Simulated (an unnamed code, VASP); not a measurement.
Ge: VASP beside the unnamed code

The input INCAR:

```
ALGO = Normal ; EDIFF = 1E-6
ENCUT = 520 ; GGA = PS
ISIF = 2 ; ISMEAR = 0
LASPH = True ; LCHARG = False
LREAL = False ; LWAVE = False
NBANDS = 13 ; NELM = 60
PREC = Accurate ; SIGMA = 0.15
```

Contents of KPOINTS:

```
k-points
0
Gamma
  20 20 18
```

The input POSCAR:

```
Ge
1.0
    1.3971490000     -2.6005160000     -0.0162532250
    1.3971490000      2.6005160000      0.0162532250
    0.0000000000      0.0168639438      2.6982310000
Ge
1
Direct
    0.5000000000      0.5000000000      0.0000000000
```

Input for the unnamed code:

```yaml
crystal:
  lattice:
    - [1.397149, -2.600516, -0.016253225]
    - [1.397149, 2.600516, 0.016253225]
    - [0.0, 0.0168639438, 2.698231]
  atoms:
    - { symbol: Ge, position: [0.5, 0.5, 0.0] }
basis:
  ecutwfc: 420
kpoints:
  mp_grid: { grid: [20, 20, 18] }
hamiltonian:
  xc: pbesol
scf:
  occupations: { method: gaussian, width: 0.15 }
output:
  forces: true
  stress: true
  eigenvalues: true
```

Change from the starting cell: strain +0.0125 x Voigt [0, 0, 0, 1, 0, 0], atoms carried along.

Alike in both runs: task single point; functional PBEsol; k mesh 20 × 20 × 18; occupations gaussian, width 0.15 eV; no spin polarisation.

|  | VASP | unnamed code |
| --- | --- | --- |
| version | VASP 6.6.1 | unnamed code |
| potentials or method | VASP PAW PBE potentials, release 64 (Ge_d) | scalar-relativistic, plane waves, PAW |
| plane-wave cutoff (eV) | 520 | 420 |
| valence electrons in the cell | 14 | 14 |

```csv
,VASP,unnamed code,unnamed code less VASP
gap on the k mesh at the Fermi level (eV),none,none,-
pressure (GPa),-4.2,-4.1,+0.11
"traceless stress, the component that is largest in VASP (GPa)",0.79,0.78,-0.008
```

VASP's potentials were made for PBE, not for PBEsol. A gap of «none» marks a metal or a gap that the smearing closes.

Run times:

- unnamed code: 47 s of wall time on 1 thread of an Intel Xeon at 2.5 GHz (Skylake/Cascade Lake), started by `dft run input.yaml --threads 1 --pin off --max-ram 2560MiB --backend cpu --events-out ev --progress --plain --runs-dir out`.

Each time is that of a single run on a shared host, so it is rough. A time includes anything else that the run computed. The unnamed code was a development build. These times show the scale of the cost.
